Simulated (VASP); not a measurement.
# SiC (F-43m) in VASP: further runs

Runs on SiC. Level: PBE. Tasks: single point, relaxation of cell and atoms.

Program: VASP 6.6.1. These are calculated values, not measurements. Logs are shortened: lines on timing, memory, paths and dates and some standing lists are left out, and cuts for length are marked.

### 1 The cell of the first run

It takes space group F-43m (No. 216, cubic). The conventional cell has a = 3.936 Å, b = 3.936 Å, c = 3.936 Å, α = 90.00°, β = 90.00°, γ = 90.00°. Si (site symmetry -43m) has 4 C at 1.70 Å within 2.3 Å. Within 2.3 Å of C (site symmetry -43m) lie 4 Si at 1.70 Å.

### 2 Single point, PBE

File INCAR:

```
SYSTEM = SiC
ALGO = Normal ; EDIFF = 1E-6
ENCUT = 600 ; GGA = PE
GGA_COMPAT = .FALSE. ; ISIF = 2
ISMEAR = 0 ; LASPH = .TRUE.
LCHARG = .FALSE. ; LREAL = .FALSE.
LWAVE = .FALSE. ; NBANDS = 11
NELM = 120 ; PREC = Accurate
SIGMA = 0.02
```

File KPOINTS:

```
k-points
0
G
  12 12 12
  0 0 0
```

File POSCAR:

```
SiC
1.0
    0.0000000000      1.9682069893      1.9682069893
    1.9682069893      0.0000000000      1.9682069893
    1.9682069893      1.9682069893      0.0000000000
Si C
1 1
Direct
    0.0000000000      0.0000000000      0.0000000000
    0.2500000000      0.2500000000      0.2500000000
```

Potentials or basis: VASP PAW PBE potentials, release 64 (Si, C).

Started as:

```
$ cat potpaw_PBE.64/Si/POTCAR potpaw_PBE.64/C/POTCAR > POTCAR
$ mpirun -np 1 vasp_std > vasp.out
```

OUTCAR:

```text
SYSTEM = SiC
   EDIFF = 1E-6
   ENCUT = 600
   GGA = PE
   ISIF = 2
   ISMEAR = 0
   LASPH = .TRUE.
   LREAL = .FALSE.
   NELM = 120
   PREC = Accurate

 ion  position               nearest neighbor table
   1  0.000  0.000  0.000-   2 1.70   2 1.70   2 1.70   2 1.70
   2  0.250  0.250  0.250-   1 1.70   1 1.70   1 1.70   1 1.70

  LATTYP: Found a face centered cubic cell.
 ALAT       =     3.9364139786

  Lattice vectors:

 A1 = (   0.0000000000,   1.9682069893,   1.9682069893)
 A2 = (   1.9682069893,   0.0000000000,   1.9682069893)
 A3 = (   1.9682069893,   1.9682069893,   0.0000000000)

Analysis of symmetry for initial positions (statically):
=====================================================================
 Subroutine PRICEL returns:
 Original cell was already a primitive cell.

 Routine SETGRP: Setting up the symmetry group for a
 face centered cubic supercell.

 Subroutine GETGRP returns: Found 24 space group operations
 (whereof 24 operations were pure point group operations)
 out of a pool of 48 trial point group operations.

The static configuration has the point symmetry T_d .

Analysis of symmetry for dynamics (positions and initial velocities):
=====================================================================
 Subroutine PRICEL returns:
 Original cell was already a primitive cell.

 Routine SETGRP: Setting up the symmetry group for a
 face centered cubic supercell.

 Subroutine GETGRP returns: Found 24 space group operations
 (whereof 24 operations were pure point group operations)
 out of a pool of 48 trial point group operations.

The dynamic configuration has the point symmetry T_d .

 Subroutine INISYM returns: Found 24 space group operations
 (whereof 24 operations are pure point group operations),
 and found     1 'primitive' translations

----------------------------------------------------------------------------------------

                                     Primitive cell

  volume of cell :      15.2490

  direct lattice vectors                    reciprocal lattice vectors
     0.000000000  1.968206989  1.968206989    -0.254038322  0.254038322  0.254038322
     1.968206989  0.000000000  1.968206989     0.254038322 -0.254038322  0.254038322
     1.968206989  1.968206989  0.000000000     0.254038322  0.254038322 -0.254038322

  length of vectors
     2.783465018  2.783465018  2.783465018     0.440007280  0.440007280  0.440007280

  position of ions in fractional coordinates (direct lattice)
     0.000000000  0.000000000  0.000000000
     0.250000000  0.250000000  0.250000000

  ion indices of the primitive-cell ions
   primitive index   ion index
                 1           1
[... 79 lines left out ...]
   ISIF   =      2    stress and relaxation
   ISYM   =      2    0-nonsym 1-usesym 2-fastsym
   POTIM  = 0.5000    time-step for ionic-motion
   TEBEG  =    0.0;   TEEND  =   0.0 temperature during run
   PSTRESS=    0.0 pullay stress
   NELECT =       8.0000    total number of electrons
   NUPDOWN=      -1.0000    fix difference up-down
   EMIN   =  10.00;   EMAX   =-10.00  energy-range for DOS
   EFERMI =   0.00;   METHOD = LEGACY
   ISMEAR =     0;   SIGMA  =   0.02  broadening in eV -4-tet -1-fermi 0-gaus
   EFERMI_NEDOS =   21; number of points for ismear=-14 and -15
   IALGO  =     38    algorithm
   IMIX   =      4    mixing-type and parameters
     AMIX     =   0.40;   BMIX     =  1.00
     AMIX_MAG =   1.60;   BMIX_MAG =  1.00
  volume/ion in A,a.u.               =       7.62        51.45
  Fermi-wavevector in a.u.,A,eV,Ry     =   1.320355  2.495109 23.719545  1.743337
  Thomas-Fermi vector in A             =   2.450187
   LORBIT       =      0    0 simple, 1 ext, 2 COOP (PROOUT), +10 PAW based schemes
   GGA     = PE    functional components
   LHFCALC =     F    Hartree Fock is set to
   AEXX    =    0.0000 exact exchange contribution
   IVDW    =     0    specifies the selected vdW correction
   LEPSILON=     F    determine dielectric tensor
   LRPA    =     F    only Hartree local field effects (RPA)
 non-spin polarized calculation
 Gauss-broadening in eV      SIGMA  =   0.02
  energy-cutoff  :      600.00
  volume of cell :       15.25
 maximum number of plane-waves:       532
 NGX is ok and might be reduce to    24

 number of electron       8.0000000 magnetization

 Free energy of the ion-electron system (eV)
  ---------------------------------------------------
  ext. energy  EPLUGINS =         0.00000000
  ---------------------------------------------------
  free energy    TOTEN  =       -13.32715240 eV

  energy without entropy =      -13.32715240  energy(sigma->0) =      -13.32715240

 E-fermi :  12.0998     XC(G=0): -12.7420

 val. band max:       11.9097591057   @ k =   0.0000   0.0000   0.0000
 cond. band min:      12.9251602853   @ k =   0.5000   0.5000   0.0000
 fundamental gap:      1.0154011796
 Fermi energy:        12.0997631325

 k-point     1 :       0.0000    0.0000    0.0000
  band No.  band energies     occupation
      1      -6.0812      2.00000
      2      11.9098      2.00000
      3      11.9098      2.00000
      4      11.9098      2.00000
      5      21.7129      0.00000
      6      21.7129      0.00000
      7      21.7129      0.00000
      8      21.8504      0.00000
      9      28.3968      0.00000
     10      28.3968      0.00000
     11      31.9062      0.00000
[... 309 lines left out ...]
 k-point    24 :      -0.4167    0.1667    0.0000
  band No.  band energies     occupation
      1      -0.8585      2.00000
      2       2.2667      2.00000
      3       8.4700      2.00000
      4      10.2559      2.00000
      5      17.9644      0.00000
      6      22.1520      0.00000
      7      22.3240      0.00000
      8      26.3260      0.00000
      9      29.9603      0.00000
     10      30.3120      0.00000
     11      34.1119      0.00000

 [... further k-points ...]
[... 5 lines left out ...]
  --------------------------------------------------------------------------------------
  -------------------------------------------------------------------------------------
  Total       11.8471105     11.8471105     11.8471105      0.0000000     -0.0000000      0.0000000
  in kB     1244.7459340   1244.7459340   1244.7459340      0.0000000     -0.0000000      0.0000000
  external PRESSURE =    1244.7459340 kB  Pullay stress =       0.0000000 kB

 VOLUME and BASIS-vectors are now :
 -----------------------------------------------------------------------------
  energy-cutoff  :      600.00
  volume of cell :       15.25
      direct lattice vectors                 reciprocal lattice vectors
     0.000000000  1.968206989  1.968206989    -0.254038322  0.254038322  0.254038322
     1.968206989  0.000000000  1.968206989     0.254038322 -0.254038322  0.254038322
     1.968206989  1.968206989  0.000000000     0.254038322  0.254038322 -0.254038322

 POSITION                                       TOTAL-FORCE (eV/Angst)
 -----------------------------------------------------------------------------------
      0.00000      0.00000      0.00000        -0.000000      0.000000      0.000000
      0.98410      0.98410      0.98410         0.000000     -0.000000     -0.000000
 -----------------------------------------------------------------------------------
    total drift:                               -0.000000     -0.000000     -0.000000

  FREE ENERGIE OF THE ION-ELECTRON SYSTEM (eV)
  ---------------------------------------------------
  free  energy   TOTEN  =       -13.3271524004 eV

  energy  without entropy=      -13.3271524004  energy(sigma->0) =      -13.32715240
```

OSZICAR:

```text
N       E                     dE             d eps       ncg     rms          rms(c)
DAV:   1     0.588334749587E+01    0.58833E+01   -0.45881E+03  1704   0.718E+02
DAV:   2    -0.156636875917E+02   -0.21547E+02   -0.20248E+02  1954   0.125E+02
DAV:   3    -0.162241713533E+02   -0.56048E+00   -0.55923E+00  1899   0.157E+01
DAV:   4    -0.162256334370E+02   -0.14621E-02   -0.14620E-02  1799   0.104E+00
DAV:   5    -0.162256377463E+02   -0.43093E-05   -0.43092E-05  1933   0.517E-02    0.129E+01
DAV:   6    -0.135311622371E+02    0.26945E+01   -0.71226E+00  1722   0.136E+01    0.604E+00
DAV:   7    -0.133372686270E+02    0.19389E+00   -0.91302E-01  1859   0.545E+00    0.247E+00
DAV:   8    -0.133269583760E+02    0.10310E-01   -0.23524E-02  1737   0.109E+00    0.186E-01
DAV:   9    -0.133270874430E+02   -0.12907E-03   -0.80816E-04  1948   0.193E-01    0.132E-01
DAV:  10    -0.133271514139E+02   -0.63971E-04   -0.99649E-05  1767   0.709E-02    0.240E-02
DAV:  11    -0.133271524004E+02   -0.98643E-06   -0.88345E-06  1887   0.186E-02
   1 F= -.13327152E+02 E0= -.13327152E+02  d E =-.128114E-43
```

stdout:

```text
POSCAR found type information on POSCAR SiC
 POSCAR found :  2 types and       2 ions
 scaLAPACK will be used
 LDA part: xc-table for (Slater+PW92), standard interpolation
 POSCAR, INCAR and KPOINTS ok, starting setup
 FFT: planning ... GRIDC
 FFT: planning ... GRID_SOFT
 FFT: planning ... GRID
 WAVECAR not read
 entering main loop
```

It took 8.9 s on 1 thread of Intel Xeon (Emerald Rapids), shared host; peak memory 0.14 GiB.

What came out:

```
Free energy            : -13.3272 eV
Pressure               : 124.5 GPa
Band gap on the k mesh : 1.02 eV (least direct gap 4.76 eV)
```

Caveat: the cell stands under pressure. Expect the measured gap to be larger: semilocal functionals such as PBE lack the derivative discontinuity.

### 3 Single point, PBE

This run uses another cell than the first one, of 6.50 Å³/atom.

File INCAR:

```
ALGO = Normal
EDIFF = 1E-6
ENCUT = 600
GGA = PE
GGA_COMPAT = F
ISIF = 2
ISMEAR = 0
LASPH = T
LCHARG = T
LELF = T
LREAL = F
LVHAR = T
LWAVE = F
NBANDS = 11
NELM = 120
PREC = Accurate
SIGMA = 0.02
```

File KPOINTS:

```
k-points
0
Gamma
  16 16 16
```

File POSCAR:

```
SiC
1.0
    0.0000000000      1.8663994333      1.8663994333
    1.8663994333      0.0000000000      1.8663994333
    1.8663994333      1.8663994333      0.0000000000
Si C
1 1
Direct
    0.0000000000      0.0000000000      0.0000000000
    0.2500000000      0.2500000000      0.2500000000
```

Potentials or basis: VASP PAW PBE potentials, release 64 (Si, C).

Started as:

```
$ cat potpaw_PBE.64/Si/POTCAR potpaw_PBE.64/C/POTCAR > POTCAR
$ mpirun -np 1 vasp_std > vasp.out
```

It took 20 s on 1 thread of Intel Xeon 8481C, shared host; peak memory 0.15 GiB.

It converged, with:

| Item | Value |
| --- | --- |
| Free energy | -10.7907 eV |
| Pressure | 249.4 GPa |
| Band gap on the k mesh | 0.78 eV (least direct gap 4.80 eV) |

Levels at points of the mesh, in eV from the valence-band top:
| k point | band 1 | band 2 | band 3 | band 4 | band 5 | band 6 | band 7 | band 8 |
| --- | --- | --- | --- | --- | --- | --- | --- | --- |
| (0.00, 0.00, 0.00) | -19.50 | -0.02 | -0.02 | -0.02 | 11.42 | 11.42 | 11.42 | 12.01 |
| (0.50, 0.00, 0.00) | -13.85 | -11.51 | -1.07 | -1.07 | 9.39 | 9.39 | 10.17 | 12.79 |
| (0.50, 0.50, 0.00) | -11.88 | -9.67 | -4.02 | -4.02 | 0.78 | 6.40 | 20.05 | 20.05 |

Caveat: the cell stands under pressure; semilocal functionals underestimate gaps, and a narrow one can read as zero. A k mesh can miss the band edges.

### 4 Relaxation of cell and atoms, PBE, target pressure 1e-06 GPa, at which the enthalpy is minimised

This run uses another cell than the first one, of 9.38 Å³/atom.

File INCAR:

```
SYSTEM = SiC
PREC = Accurate ; ENCUT = 600
EDIFF = 1E-7 ; ISMEAR = 0
SIGMA = 0.02 ; LREAL = .FALSE.
LASPH = .TRUE. ; NELM = 120
ALGO = Normal ; ISIF = 3
LWAVE = .FALSE. ; LCHARG = .FALSE.
GGA = PE ; IBRION = 2
NSW = 70 ; EDIFFG = -0.004
PSTRESS = 9.999999999999999e-06 ; GGA_COMPAT = .FALSE.
NELMIN = 4
```

File KPOINTS:

```
regular mesh
0
G
  16 16 16
  0 0 0
```

File POSCAR:

```
SiC
1.0
    0.0000000000      2.1087121035      2.1087121035
    2.1087121035      0.0000000000      2.1087121035
    2.1087121035      2.1087121035      0.0000000000
Si C
1 1
Direct
    0.0000000000      0.0000000000      0.0000000000
    0.2500000000      0.2500000000      0.2500000000
```

Started as:

```
$ cat potpaw_PBE.64/Si/POTCAR potpaw_PBE.64/C/POTCAR > POTCAR
$ mpirun -np 1 vasp_std > vasp.out
```

Run time: 1.9 min. Hardware: 1 thread of Intel Xeon 8481C, shared host; peak memory 0.16 GiB.

Results (log left out):

| Property | Result |
| --- | --- |
| Free energy | -15.0604 eV |
| Relaxed volume | 10.50 Å³/atom |
| Relaxed cell | a = 3.096 Å, b = 3.096 Å, c = 3.096 Å, α = 60.00°, β = 60.00°, γ = 60.00° |
| Space group after relaxing (to 0.1 Å) | F-43m (No. 216) |
| Energy change on relaxing (the run minimises the enthalpy) | -94.7 meV/atom |
| Ionic steps | 18 |
| Pressure after relaxing | 0.0 GPa |
| Band gap on the k mesh | 1.37 eV (least direct gap 4.53 eV) |

The path:
```csv
step,energy change (eV),largest force (eV/Å),pressure (GPa),volume (Å³)
1,0.0000,0.0000,29.72,18.75
2,0.0229,0.0000,-21.13,23.88
3,-0.1893,0.0000,-0.55,21.05
4,-0.1894,0.0000,-0.06,21.00
5,-0.1894,0.0000,0.41,20.95
6,-0.1894,0.0000,0.40,20.95
7,-0.1894,0.0000,0.36,20.96
8,-0.1894,0.0000,0.36,20.96
9,-0.1894,0.0000,0.36,20.96
10,-0.1894,0.0000,0.36,20.96
11,-0.1894,0.0000,0.36,20.96
12,-0.1894,0.0000,0.35,20.96
13,-0.1894,0.0000,0.33,20.96
14,-0.1894,0.0000,0.30,20.96
15,-0.1894,0.0000,0.24,20.97
16,-0.1894,0.0000,0.13,20.98
17,-0.1894,0.0000,-0.11,21.00
18,-0.1894,0.0000,0.00,20.99
```

Final structure:
```cif
data_structure
_symmetry_space_group_name_H-M 'P 1'
_symmetry_Int_Tables_number 1
_cell_length_a 3.0964
_cell_length_b 3.0964
_cell_length_c 3.0964
_cell_angle_alpha 60.000
_cell_angle_beta 60.000
_cell_angle_gamma 60.000
_cell_volume 20.99
loop_
_atom_site_label
_atom_site_type_symbol
_atom_site_fract_x
_atom_site_fract_y
_atom_site_fract_z
_atom_site_occupancy
Si1 Si 0.00000 0.00000 0.00000 1
C1 C 0.25000 0.25000 0.25000 1
```

Levels at points of the mesh, in eV from the valence-band top:
```csv
k point,band 1,band 2,band 3,band 4,band 5,band 6,band 7,band 8
"(0.00, 0.00, 0.00)",-15.29,0.00,0.00,0.00,6.07,7.21,7.21,7.21
"(0.50, 0.00, 0.00)",-11.78,-8.46,-1.05,-1.05,5.30,7.17,7.17,9.97
"(0.50, 0.50, 0.00)",-10.34,-7.75,-3.16,-3.16,1.37,4.27,13.87,13.87
```

Caveat: the cell is relaxed towards a set pressure, so the run minimises the enthalpy, not the energy.

### 5 Relaxation of cell and atoms, PBE, target pressure 125 GPa, at which the enthalpy is minimised

File INCAR:

```
ALGO = Normal
EDIFF = 1E-7
EDIFFG = -0.004
ENCUT = 600
GGA = PE
GGA_COMPAT = F
IBRION = 2
ISIF = 3
ISMEAR = 0
LASPH = T
LCHARG = F
LREAL = F
LWAVE = F
NELM = 120
NELMIN = 4
NSW = 70
PREC = Accurate
PSTRESS = 1250.0
SIGMA = 0.02
```

File KPOINTS:

```
k-points
0
Gamma
  16 16 16
```

File POSCAR:

```
SiC
1.0
    0.0000000000      1.9682069893      1.9682069893
    1.9682069893      0.0000000000      1.9682069893
    1.9682069893      1.9682069893      0.0000000000
Si C
1 1
Direct
    0.0000000000      0.0000000000      0.0000000000
    0.2500000000      0.2500000000      0.2500000000
```

Potentials or basis: VASP PAW PBE potentials, release 64 (Si, C).

Started as:

```
$ cat potpaw_PBE.64/Si/POTCAR potpaw_PBE.64/C/POTCAR > POTCAR
$ mpirun -np 1 vasp_std > vasp.out
```

OUTCAR:

```text
EDIFF = 1E-7
   EDIFFG = -0.004
   ENCUT = 600
   GGA = PE
   IBRION = 2
   ISIF = 3
   ISMEAR = 0
   LASPH = T
   LREAL = F
   NELM = 120
   NELMIN = 4
   NSW = 70
   PREC = Accurate
   PSTRESS = 1250.0

 ion  position               nearest neighbor table
   1  0.000  0.000  0.000-   2 1.70   2 1.70   2 1.70   2 1.70
   2  0.250  0.250  0.250-   1 1.70   1 1.70   1 1.70   1 1.70

  LATTYP: Found a face centered cubic cell.
 ALAT       =     3.9364139786

  Lattice vectors:

 A1 = (   0.0000000000,   1.9682069893,   1.9682069893)
 A2 = (   1.9682069893,   0.0000000000,   1.9682069893)
 A3 = (   1.9682069893,   1.9682069893,   0.0000000000)

Analysis of symmetry for initial positions (statically):
[... 255 lines left out ...]
  ext. energy  EPLUGINS =         0.00000000
  ---------------------------------------------------
  free energy    TOTEN  =       -13.31633588 eV

  energy without entropy =      -13.31633588  energy(sigma->0) =      -13.31633588

 E-fermi :  12.0353     XC(G=0): -12.7462

 val. band max:       11.9264250765   @ k =  -0.0625   0.0625   0.0000
 cond. band min:      12.9366577591   @ k =   0.5000   0.5000   0.0000
 fundamental gap:      1.0102326826
 Fermi energy:        12.0353363898

 k-point     1 :       0.0000    0.0000    0.0000
  band No.  band energies     occupation
      1      -6.0767      2.00000
      2      11.9227      2.00000
      3      11.9227      2.00000
      4      11.9227      2.00000
      5      21.7345      0.00000
      6      21.7345      0.00000
      7      21.7345      0.00000
      8      21.8748      0.00000
[... 243 lines left out ...]
 k-point    24 :      -0.0625    0.0625    0.0000
  band No.  band energies     occupation
      1      -5.8196      2.00000
      2      10.9789      2.00000
      3      11.4575      2.00000
      4      11.9264      2.00000
      5      21.3948      0.00000
      6      21.8986      0.00000
      7      22.1506      0.00000
      8      22.7533      0.00000

 [... further k-points ...]
[... 5 lines left out ...]
  --------------------------------------------------------------------------------------
  -------------------------------------------------------------------------------------
  Total       11.8878372     11.8878372     11.8878372      0.0000000      0.0000000     -0.0000000
  in kB     1250.1660601   1250.1660601   1250.1660601      0.0000000      0.0000000     -0.0000000
  external PRESSURE =       0.1660601 kB  Pullay stress =    1250.0000000 kB
[... 21 lines left out ...]
  energy  without entropy=      -13.3163358821  energy(sigma->0) =      -13.31633588

  enthalpy is  TOTEN    =        -1.4300777180 eV   P V=       11.8862581641

 reached required accuracy - stopping structural energy minimisation
```

Run time: 29 s. Hardware: 1 thread of Intel Xeon 8481C, shared host; peak memory 0.15 GiB.

What came out:

| Quantity | Value |
| --- | --- |
| Free energy | -13.3163 eV |
| Relaxed volume | 7.62 Å³/atom |
| Relaxed cell | a = 2.783 Å, b = 2.783 Å, c = 2.783 Å, α = 60.00°, β = 60.00°, γ = 60.00° |
| Space group after relaxing (to 0.1 Å) | F-43m (No. 216) |
| Energy change on relaxing (the run minimises the enthalpy) | +5.4 meV/atom |
| Ionic steps | 3 |
| Pressure after relaxing | 125.0 GPa |
| Band gap on the k mesh | 1.01 eV (least direct gap 4.76 eV) |

Step by step:
```
step  energy change (eV)  largest force (eV/Å)  pressure (GPa)  volume (Å³)
   1              0.0000                0.0000          124.45        15.25
   2              0.0449                0.0000          126.79        15.19
   3              0.0108                0.0000          125.02        15.24
```

Final structure:
```
Si C
1.0
     0.00000    1.96761    1.96761
     1.96761    0.00000    1.96761
     1.96761    1.96761    0.00000
Si C
1 1
Cartesian
  0.0000 0.0000 0.0000
  0.9838 0.9838 0.9838
```

Caveat: the cell is relaxed towards a set pressure, so the run minimises the enthalpy, not the energy.

(Part 1 of 2 ends here.)
